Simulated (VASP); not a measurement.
# LiZn12 (a cell with a defect) in VASP: further runs

LiZn12 (a cell with a defect) is run at these levels: PBE; tasks: single point.

Program: VASP 6.6.1. These are calculated values, not measurements. Logs are shortened: lines on timing, memory, paths and dates and some standing lists are left out, and cuts for length are marked.

### 1 The cell of the first run

The cell holds a defect, 13 atoms: a = 5.320 Å, b = 7.980 Å, c = 4.937 Å, α = 90.00°, β = 90.00°, γ = 120.00°.

### 2 Single point, PBE

INCAR reads:

```
ALGO     = Normal         # electronic algorithm
EDIFF    = 1E-6           # SCF threshold, eV
ENCUT    = 520            # plane-wave cutoff, eV
GGA      = PE             # functional
ISIF     = 2              # what is computed and relaxed
ISMEAR   = -1             # smearing method
LASPH    = T              # aspherical terms in the spheres
LCHARG   = F              # write CHGCAR
LREAL    = F              # projectors in reciprocal space
LUSENCCL = F            
LWAVE    = F              # write WAVECAR
NBANDS   = 86             # bands
NELM     = 100            # most SCF steps
PREC     = Accurate       # precision mode
SIGMA    = 0.05           # smearing width, eV
```

KPOINTS reads:

```
k-points
0
Gamma
  2 2 2
```

POSCAR reads:

```
LiZn12
1.0
    5.3200000000      0.0000000000      0.0000000000
   -3.9900000000      6.9108830000      0.0000000000
    0.0000000000      0.0000000000      4.9369600000
Zn Li
12 1
Direct
   -0.0428132151      0.0179282445      0.0083654719
    0.1184339757      0.1444533209      0.4326346578
   -0.0405050158      0.3888504551      0.0946736453
    0.2507033239      0.5665267376      0.5592915478
   -0.1647024901      0.6338553264     -0.2889632486
    0.3154369467      0.9333394879      0.7584221869
    0.4907421441      0.1010145882      0.1569386829
    0.7322393736      0.2338630244      0.5911127495
    0.3798251779      0.3155313149     -0.1261505056
    0.6022893898      0.4581903644      0.3502762834
    0.4345556875      0.7014877838      0.0261902061
    0.6922848507      0.8356529839      0.4496491768
    1.0427683841      0.7637663668      0.1854177470
```

Potentials or basis: VASP PAW PBE potentials, release 64 (Zn, Li_sv).

Command:

```sh
$ cat potpaw_PBE.64/Zn/POTCAR potpaw_PBE.64/Li_sv/POTCAR > POTCAR
$ mpirun -np 1 vasp_std > vasp.out
```

OUTCAR:

```text
EDIFF = 1E-6
   ENCUT = 520
   GGA = PE
   ISIF = 2
   ISMEAR = -1
   LASPH = T
   LREAL = F
   NELM = 100
   PREC = Accurate

 ion  position               nearest neighbor table
   1  0.957  0.018  0.008-   2 2.30   9 2.41  13 2.45  12 2.61   6 2.63  11 2.66   7 2.67   7 2.96
                             3 2.98   2 2.99
   2  0.118  0.144  0.433-   1 2.30  12 2.37   7 2.57  10 2.57   9 2.58   8 2.61   6 2.88   3 2.99
                             1 2.99
   3  0.959  0.389  0.095-   7 2.42  11 2.53  10 2.56   4 2.73   8 2.74   8 2.77   9 2.80   1 2.98
                             2 2.99   5 3.02   4 3.03   9 3.04
   4  0.251  0.567  0.559-  12 2.32  11 2.53   5 2.63  10 2.63   8 2.71   3 2.73  11 2.83   9 2.88
                             6 2.94   5 2.98   3 3.03
   5  0.835  0.634  0.711-  10 2.22  12 2.46   6 2.49  13 2.58   9 2.61   4 2.63  13 2.81  11 2.90
                             4 2.98   8 3.01   3 3.02
   6  0.315  0.933  0.758-   7 2.30   8 2.46   5 2.49  13 2.53  11 2.60   1 2.63   2 2.88  12 2.92
                             4 2.94   9 2.95
   7  0.491  0.101  0.157-   6 2.30   3 2.42   8 2.45   9 2.50  13 2.56   2 2.57   1 2.67  10 2.77
                             1 2.96   8 3.04
   8  0.732  0.234  0.591-   7 2.45   6 2.46  10 2.52   2 2.61   9 2.67   4 2.71   3 2.74   3 2.77
                             5 3.01   7 3.04
   9  0.380  0.316  0.874-   1 2.41   7 2.50   2 2.58   5 2.61  10 2.62   8 2.67   3 2.80  10 2.83
                             4 2.88   6 2.95   3 3.04  11 3.04
  10  0.602  0.458  0.350-   5 2.22   8 2.52  13 2.53   3 2.56   2 2.57   9 2.62   4 2.63   7 2.77
                             9 2.83  12 2.85  11 2.98
  11  0.435  0.701  0.026-  12 2.43  13 2.50   4 2.53   3 2.53   6 2.60   1 2.66   4 2.83   5 2.90
                            10 2.98   9 3.04
  12  0.692  0.836  0.450-   4 2.32   2 2.37  11 2.43   5 2.46  13 2.56   1 2.61  10 2.85   6 2.92

  13  0.043  0.764  0.185-   1 2.45  11 2.50  10 2.53   6 2.53   7 2.56  12 2.56   5 2.58   5 2.81

  LATTYP: Found a simple monoclinic cell.
 ALAT       =     5.3200000000
 B/A-ratio  =     0.9280000000
 C/A-ratio  =     1.3228757068
 COS(beta)  =    -0.1889822292

  Lattice vectors:

 A1 = (   5.3200000000,   0.0000000000,   0.0000000000)
 A2 = (   0.0000000000,   0.0000000000,   4.9369600000)
 A3 = (  -1.3300000000,  -6.9108830000,   0.0000000000)

Analysis of symmetry for initial positions (statically):
=====================================================================
 Subroutine PRICEL returns:
 Original cell was already a primitive cell.

 Routine SETGRP: Setting up the symmetry group for a
 simple monoclinic supercell.

 Subroutine GETGRP returns: Found  1 space group operations
 (whereof  1 operations were pure point group operations)
 out of a pool of  4 trial point group operations.

The static configuration has the point symmetry C_1 .

Analysis of symmetry for dynamics (positions and initial velocities):
=====================================================================
 Subroutine PRICEL returns:
 Original cell was already a primitive cell.

 Routine SETGRP: Setting up the symmetry group for a
 simple monoclinic supercell.

 Subroutine GETGRP returns: Found  1 space group operations
 (whereof  1 operations were pure point group operations)
 out of a pool of  4 trial point group operations.

The dynamic configuration has the point symmetry C_1 .

 Subroutine INISYM returns: Found  1 space group operations
 (whereof  1 operations are pure point group operations),
 and found     1 'primitive' translations

----------------------------------------------------------------------------------------

                                     Primitive cell

  volume of cell :     181.5118

  direct lattice vectors                    reciprocal lattice vectors
     5.320000000  0.000000000  0.000000000     0.187969925  0.108524482 -0.000000000
    -3.990000000  6.910883000  0.000000000     0.000000000  0.144699310  0.000000000
     0.000000000  0.000000000  4.936960000     0.000000000 -0.000000000  0.202553798

  length of vectors
     5.320000000  7.980000241  4.936960000     0.217048971  0.144699310  0.202553798

  position of ions in fractional coordinates (direct lattice)
     0.957186785  0.017928244  0.008365472
     0.118433976  0.144453321  0.432634658
     0.959494984  0.388850455  0.094673645
     0.250703324  0.566526738  0.559291548
     0.835297510  0.633855326  0.711036751
     0.315436947  0.933339488  0.758422187
     0.490742144  0.101014588  0.156938683
     0.732239374  0.233863024  0.591112749
     0.379825178  0.315531315  0.873849494
     0.602289390  0.458190364  0.350276283
     0.434555688  0.701487784  0.026190206
     0.692284851  0.835652984  0.449649177
     0.042768384  0.763766367  0.185417747

  ion indices of the primitive-cell ions
   primitive index   ion index
                 1           1
                 2           2
                 3           3
                 4           4
                 5           5
                 6           6
                 7           7
                 8           8
                 9           9
                10          10
                11          11
                12          12
                13          13

----------------------------------------------------------------------------------------

 KPOINTS: k-points

Automatic generation of k-mesh.
 Grid dimensions read from file:
 generate k-points for:    2    2    2

 Generating k-lattice:

  Cartesian coordinates                     Fractional coordinates (reciprocal lattice)
     0.093984962  0.054262241 -0.000000000     0.500000000  0.000000000  0.000000000
     0.000000000  0.072349655  0.000000000     0.000000000  0.500000000  0.000000000
     0.000000000 -0.000000000  0.101276899     0.000000000  0.000000000  0.500000000

  Length of vectors
     0.108524486  0.072349655  0.101276899

  Shift w.r.t. Gamma in fractional coordinates (k-lattice)
     0.000000000  0.000000000  0.000000000

 Subroutine IBZKPT returns following result:
 ===========================================

 Found      8 irreducible k-points:

 Following reciprocal coordinates:
            Coordinates               Weight
  0.000000  0.000000  0.000000      1.000000
  0.500000  0.000000  0.000000      1.000000
  0.000000  0.500000  0.000000      1.000000
  0.500000  0.500000  0.000000      1.000000
  0.000000  0.000000  0.500000      1.000000
  0.500000  0.000000  0.500000      1.000000
  0.000000  0.500000  0.500000      1.000000
  0.500000  0.500000  0.500000      1.000000
   k-points           NKPTS =      8   k-points in BZ     NKDIM =      8   number of bands    NBANDS=     86
   number of dos      NEDOS =    301   number of ions     NIONS =     13
   total plane-waves  NPLWV =  96000
   dimension x,y,z NGX =    40 NGY =   60 NGZ =   40
   dimension x,y,z NGXF=    80 NGYF=  120 NGZF=   80
   ions per type =              12   1
   NGX,Y,Z   is equivalent  to a cutoff of  12.50, 12.50, 13.47 a.u.
   NGXF,Y,Z  is equivalent  to a cutoff of  25.00, 25.00, 26.94 a.u.
 SYSTEM =  unknown system
   PREC   = accura    normal or accurate (medium, high low for compatibility)
   ISTART =      0    job   : 0-new  1-cont  2-samecut
   ICHARG =      2    charge: 1-file 2-atom 10-const
   ISPIN  =      1    spin polarized calculation?
   LNONCOLLINEAR =      F non collinear calculations
   LSORBIT =      F    spin-orbit coupling
   LASPH  =      T    aspherical Exc in radial PAW
   ENCUT  =  520.0 eV  38.22 Ry    6.18 a.u.   9.89 14.84  9.18*2*pi/ulx,y,z
   NELM   =    100;   NELMIN=  2; NELMDL= -5     # of ELM steps
   EDIFF  = 0.1E-05   stopping-criterion for ELM
   LREAL  =      F    real-space projection
   EDIFFG = 0.1E-04   stopping-criterion for IOM
   NSW    =      0    number of steps for IOM
   IBRION =     -1    ionic relax: 0-MD 1-quasi-New 2-CG
   NFREE  =      0    steps in history (QN), initial steepest desc. (CG)
   ISIF   =      2    stress and relaxation
   ISYM   =      2    0-nonsym 1-usesym 2-fastsym
   POTIM  = 0.5000    time-step for ionic-motion
   TEBEG  =    0.0;   TEEND  =   0.0 temperature during run
   PSTRESS=    0.0 pullay stress
   NELECT =     147.0000    total number of electrons
   NUPDOWN=      -1.0000    fix difference up-down
   EMIN   =  10.00;   EMAX   =-10.00  energy-range for DOS
   EFERMI =   0.00;   METHOD = LEGACY
   ISMEAR =    -1;   SIGMA  =   0.05  broadening in eV -4-tet -1-fermi 0-gaus
   EFERMI_NEDOS =   21; number of points for ismear=-14 and -15
   IALGO  =     38    algorithm
   IMIX   =      4    mixing-type and parameters
     AMIX     =   0.40;   BMIX     =  1.00
     AMIX_MAG =   1.60;   BMIX_MAG =  1.00
  volume/ion in A,a.u.               =      13.96        94.22
  Fermi-wavevector in a.u.,A,eV,Ry     =   1.525969  2.883663 31.682269  2.328581
  Thomas-Fermi vector in A             =   2.634067
   LORBIT       =      0    0 simple, 1 ext, 2 COOP (PROOUT), +10 PAW based schemes
   GGA     = PE    functional components
   LHFCALC =     F    Hartree Fock is set to
   AEXX    =    0.0000 exact exchange contribution
   IVDW    =     0    specifies the selected vdW correction
   LEPSILON=     F    determine dielectric tensor
   LRPA    =     F    only Hartree local field effects (RPA)
 non-spin polarized calculation
  energy-cutoff  :      520.00
  volume of cell :      181.51
 maximum number of plane-waves:      4912
 NGX is ok and might be reduce to    40
   NGX = 19   NGY = 29   NGZ = 19

 number of electron     146.9999999 magnetization

 Free energy of the ion-electron system (eV)
  ---------------------------------------------------
  ext. energy  EPLUGINS =         0.00000000
  ---------------------------------------------------
  free energy    TOTEN  =       -13.99273073 eV

  energy without entropy =      -13.97161183  energy(sigma->0) =      -13.98217128

 E-fermi :   3.3349     XC(G=0): -11.6833

 val. band max:        3.2564483264   @ k =   0.5000   0.0000   0.0000
 cond. band min:       3.4076436255   @ k =   0.0000   0.0000   0.0000
 fundamental gap:      0.1511952990
 Fermi energy:         3.3348934746

 k-point     1 :       0.0000    0.0000    0.0000
  band No.  band energies     occupation
      1     -42.7094      2.00000
      2      -7.2933      2.00000
      3      -5.3432      2.00000
      4      -5.2843      2.00000
      5      -5.2528      2.00000
      6      -5.1467      2.00000
[... 77 lines left out ...]
     84       7.2527      0.00000
     85       7.7148      0.00000

 k-point     2 :       0.5000    0.0000    0.0000
  band No.  band energies     occupation
      1     -42.7094      2.00000
      2      -6.0984      2.00000
      3      -5.6911      2.00000
      4      -5.4780      2.00000
      5      -5.3353      2.00000
      6      -5.2710      2.00000
[... 517 lines left out ...]
     84       8.7249      0.00000
     85       9.4216      0.00000

 k-point     8 :       0.5000    0.5000    0.5000
  band No.  band energies     occupation
      1     -42.7094      2.00000
      2      -5.5768      2.00000
      3      -5.4916      2.00000
      4      -5.3779      2.00000
      5      -5.2575      2.00000
      6      -5.1980      2.00000
[... 77 lines left out ...]
     84       8.7739      0.00000
     85       8.9362      0.00000
 [bands above 85 left out]

------------------------ aborting loop because EDIFF is reached ----------------------------------------

  FORCE on cell =-STRESS in cart. coord.  units (eV):
  Direction    XX          YY          ZZ          XY          YZ          ZX
  --------------------------------------------------------------------------------------
  -------------------------------------------------------------------------------------
  Total        7.2718077     12.1500043     22.2711062      4.4335264      1.7095354      3.2634317
  in kB       64.1871639    107.2462789    196.5837383     39.1340773     15.0898141     28.8058254
  external PRESSURE =     122.6723937 kB  Pullay stress =       0.0000000 kB

 VOLUME and BASIS-vectors are now :
 -----------------------------------------------------------------------------
  energy-cutoff  :      520.00
  volume of cell :      181.51
      direct lattice vectors                 reciprocal lattice vectors
     5.320000000  0.000000000  0.000000000     0.187969925  0.108524482 -0.000000000
    -3.990000000  6.910883000  0.000000000     0.000000000  0.144699310  0.000000000
     0.000000000  0.000000000  4.936960000     0.000000000 -0.000000000  0.202553798

 POSITION                                       TOTAL-FORCE (eV/Angst)
 -----------------------------------------------------------------------------------
      5.02070      0.12390      0.04130        -1.384067     -0.742726     -1.658469
      0.05370      0.99830      2.13590         0.285441      1.103314      1.412810
      3.55300      2.68730      0.46740         0.690075      0.280986     -0.422385
     -0.92670      3.91520      2.76120        -0.900774     -1.119289      0.089953
      1.91470      4.38050      3.51036         0.486021      0.480329      1.829505
     -2.04590      6.45020      3.74430         0.060224     -0.680260     -1.467884
      2.20770      0.69810      0.77480         0.706929     -0.376063      0.809282
      2.96240      1.61620      2.91830         0.717983      0.265619      0.618624
      0.76170      2.18060      4.31416        -0.299950      1.019093     -0.316418
      1.37600      3.16650      1.72930        -0.839973     -0.640451     -1.595923
     -0.48710      4.84790      0.12930         0.565651     -0.150130     -0.345412
      0.34870      5.77510      2.21990        -0.259803      0.833582      0.415489
     -2.81990      5.27830      0.91540         0.172242     -0.274004      0.630829
 -----------------------------------------------------------------------------------
    total drift:                                0.000122      0.000679      0.001845

  FREE ENERGIE OF THE ION-ELECTRON SYSTEM (eV)
  ---------------------------------------------------
  free  energy   TOTEN  =       -13.9927307308 eV

  energy  without entropy=      -13.9716118313  energy(sigma->0) =      -13.98217128
```

Run time: 35 s. Hardware: 1 × NVIDIA H100 80GB with 1 thread of AMD EPYC 7R13 (Zen 3), shared host; peak memory 1.3 GiB.

What came out:

```yaml
Free_energy: -13.9927 eV
Largest_force: 2.284 eV/Å
Band_gap_on_the_k_mesh: zero (an odd number of electrons rules out a gap without spin polarisation)
```

Forces in eV/Å, atoms in the order of the input:
```
Zn  -1.384 -0.743 -1.658
Zn   0.285  1.103  1.413
Zn   0.690  0.281 -0.422
Zn  -0.901 -1.119  0.090
Zn   0.486  0.480  1.830
Zn   0.060 -0.680 -1.468
Zn   0.707 -0.376  0.809
Zn   0.718  0.266  0.619
Zn  -0.300  1.019 -0.316
Zn  -0.840 -0.640 -1.596
Zn   0.566 -0.150 -0.345
Zn  -0.260  0.834  0.415
Li   0.172 -0.274  0.631
```

Caveat: the k points lie up to 0.64 Å⁻¹ apart, too coarse for converged energies and pressures of a metal; the cutoff is under 1.25 times the usual one of these potentials, so pressure, stress and relaxed cells hold a basis-set (Pulay) error.

### 3 Single point, PBE

INCAR reads:

```
PREC     = Accurate       # precision mode
ENCUT    = 520            # plane-wave cutoff, eV
EDIFF    = 1E-6           # SCF threshold, eV
ISMEAR   = -1             # smearing method
SIGMA    = 0.05           # smearing width, eV
LREAL    = False          # projectors in reciprocal space
LASPH    = True           # aspherical terms in the spheres
NELM     = 100            # most SCF steps
ALGO     = Normal         # electronic algorithm
ISIF     = 2              # what is computed and relaxed
LWAVE    = False          # write WAVECAR
LCHARG   = False          # write CHGCAR
GGA      = PE             # functional
NBANDS   = 86             # bands
LUSENCCL = False
```

KPOINTS reads:

```
Automatic mesh
0
Gamma
  2 2 2
```

POSCAR reads:

```
LiZn12
1.0
    5.3200000000      0.0000000000      0.0000000000
   -3.9900000000      6.9108830000      0.0000000000
    0.0000000000      0.0000000000      4.9369600000
Zn Li
12 1
Direct
   -0.0433998736      0.0160182136      0.0246710526
    0.1115031457      0.1500242444      0.4951832707
   -0.0375504656      0.3872008830      0.0833103772
    0.2464340543      0.5609847540      0.5666037400
   -0.1448516397      0.6451852824     -0.3081653487
    0.3267994977      0.9251060972      0.7588678053
    0.4715259286      0.1090019900      0.1636837244
    0.7303941106      0.2372923981      0.5711814558
    0.3950150712      0.3346316238     -0.1304041353
    0.5652037405      0.4349082454      0.3288055808
    0.4357827933      0.7032241756      0.0186146941
    0.7096127550      0.8303859290      0.4341943220
    1.0622879354      0.7330756432      0.2405731462
```

Potentials or basis: VASP PAW PBE potentials, release 64 (Zn, Li_sv).

Command:

```sh
$ cat potpaw_PBE.64/Zn/POTCAR potpaw_PBE.64/Li_sv/POTCAR > POTCAR
$ mpirun -np 1 vasp_std > vasp.out
```

It took 34 s on 1 × NVIDIA H100 80GB with 1 thread of AMD EPYC 7R13 (Zen 3), shared host; peak memory 1.3 GiB.

The run converged. Its results:

| Property | Result |
| --- | --- |
| Free energy | -14.0017 eV |
| Largest force | 1.757 eV/Å |
| Band gap on the k mesh | zero (an odd number of electrons rules out a gap without spin polarisation) |

Forces on the atoms (eV/Å):
```
Zn  -0.688 -0.094 -1.054
Zn   0.121 -0.128  0.044
Zn   0.551 -0.017 -0.375
Zn  -0.317 -0.719 -0.142
Zn  -0.020 -0.686  1.617
Zn   0.128  0.127 -0.851
Zn   0.542 -0.988  0.016
Zn   0.483  0.157  1.213
Zn  -0.199  0.720 -0.175
Zn  -0.567  0.809 -0.173
Zn   1.010 -0.289 -0.136
Zn  -0.791  0.536  0.328
Li  -0.254  0.572 -0.314
```

Levels at points of the mesh, in eV from the Fermi level:
```tsv
k point	band 70	band 71	band 72	band 73	band 74	band 75	band 76	band 77
(0.00, 0.00, 0.00)	-2.41	-0.85	-0.77	-0.07	0.21	0.49	1.14	1.68
(0.50, 0.00, 0.00)	-1.72	-1.63	-1.28	-0.81	-0.64	-0.11	0.06	1.15
(0.00, 0.50, 0.00)	-2.67	-2.51	-2.17	-1.14	0.40	0.81	1.36	1.80
(0.50, 0.50, 0.00)	-2.03	-1.38	-0.05	0.04	0.30	0.73	1.36	1.64
(0.00, 0.00, 0.50)	-2.55	-2.10	-1.94	-1.14	-0.96	0.37	1.70	2.05
(0.50, 0.00, 0.50)	-2.01	-1.01	-0.72	0.38	1.32	1.45	1.80	2.21
(0.00, 0.50, 0.50)	-2.02	-1.46	-1.33	-1.03	-0.92	-0.73	-0.53	0.85
(0.50, 0.50, 0.50)	-3.09	-2.75	-2.64	-2.07	3.10	3.67	3.91	4.22
```

Caveat: the k points lie up to 0.64 Å⁻¹ apart, too coarse for converged energies and pressures of a metal; the cutoff is under 1.25 times the usual one of these potentials, so pressure, stress and relaxed cells hold a basis-set (Pulay) error.

(Part 1 of 2 ends here.)

The gap in the log of VASP goes by the Fermi energy; the results here count the filled bands.